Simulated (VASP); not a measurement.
Set up this calculation in VASP 6.6.1, as the native input.

| Item | Value |
| --- | --- |
| Task | single point |
| Functional | PBEsol |
| Potentials or basis | VASP PAW PBE potentials, release 64 (Si) |
| Cutoff | 520 eV |
| k mesh | 2 × 2 × 2 |
| Occupations | gaussian, width 0.02 eV |
| Spin | no spin polarisation |
| Dipole correction | no |
| Further INCAR settings | LREAL = Auto; ALGO = Normal; EDIFF = 1e-06; NBANDS = 48 |

The structure of Si (a cell with a defect) lies in POSCAR:

```
Si
1.0
    0.0000000000      5.4300000000      5.4300000000
    5.4300000000      0.0000000000      5.4300000000
    5.4300000000      5.4300000000      0.0000000000
Si
17
Direct
   -0.0216174954     -0.0217086556      0.0654837937
    0.1273130755      0.1272895028      0.1361668508
    0.0097365562      0.0098131676      0.5082111418
    0.1049875691      0.1048746777      0.6857411602
    0.0156264273      0.4982695212     -0.0117461326
    0.1271884899      0.6096697053      0.1362778085
    0.0094780847      0.4727854512      0.5083163904
    0.1525633517      0.6159139963      0.6162211786
    0.4982891344      0.0156104972     -0.0116874770
    0.6097566298      0.1271041436      0.1363361878
    0.4729370166      0.0094119705      0.5083731123
    0.6159537753      0.1526040516      0.6162779006
    0.4981669429      0.4980851750     -0.0115722836
    0.6470133517      0.6470037753      0.0592617864
    0.5204480663      0.5204524862      0.4389022099
    0.6156861878      0.6155088398      0.6163858195
    0.8126934622      0.8126326888      0.5623969613
```

The input as run:

INCAR

```
ALGO = Normal ; EDIFF = 1E-6
ENCUT = 520 ; GGA = PS
ISIF = 2 ; ISMEAR = 0
LASPH = True ; LCHARG = False
LREAL = Auto ; LWAVE = False
NBANDS = 48 ; NELM = 60
PREC = Accurate ; SIGMA = 0.02
```

KPOINTS

```
k-points
0
Gamma
  2 2 2
```

Potentials or basis: VASP PAW PBE potentials, release 64 (Si).

The run is started by

```bash
$ cat potpaw_PBE.64/Si/POTCAR > POTCAR
$ mpirun -np 1 vasp_std > vasp.out
```

Results of the run:

```yaml
Pressure: 2.6 GPa
Largest_force: 0.043 eV/Å
Band_gap_on_the_k_mesh: 0.07 eV
```

Caveat: the k points lie up to 0.50 Å⁻¹ apart; the PAW data sets were made with another functional, which shifts forces and pressure a little.

Wall time 6.9 min on 1 thread of Intel(R) Xeon(R) Platinum 8488C (Sapphire Rapids) (shared host), peak memory 0.46 GiB.
